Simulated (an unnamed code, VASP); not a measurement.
## Two plane-wave programs on Ca

```
CELL_PARAMETERS angstrom
3.44720 0.00000 0.00000
0.00000 3.39550 0.00000
0.00000 0.00000 3.44720
ATOMIC_POSITIONS crystal
Ca 0.00000 0.00000 0.00000
```

Change from the starting cell: strain -0.0150 x Voigt [0, 1, 0, 0, 0, 0], atoms carried along.

Alike in both runs: task single point; functional PBEsol; k mesh 18 × 18 × 18; occupations gaussian, width 0.15 eV; no spin polarisation.

|  | VASP | unnamed code |
| --- | --- | --- |
| version | VASP 6.6.1 | unnamed code |
| potentials or method | VASP PAW PBE potentials, release 64 (Ca_sv) | scalar-relativistic, plane waves, PAW |
| plane-wave cutoff (eV) | 520 | 420 |
| valence electrons in the cell | 10 | 10 |

|  | VASP | unnamed code | unnamed code less VASP |
| --- | --- | --- | --- |
| gap on the k mesh at the Fermi level (eV) | none | none | - |
| pressure (GPa) | 0.3 | 0.3 | 0.00 |
| traceless stress, the component that is largest in VASP (GPa) | 0.63 | 0.63 | -0.002 |

VASP's potentials were made for PBE, not for PBEsol. A gap of «none» marks a metal or a gap that the smearing closes.
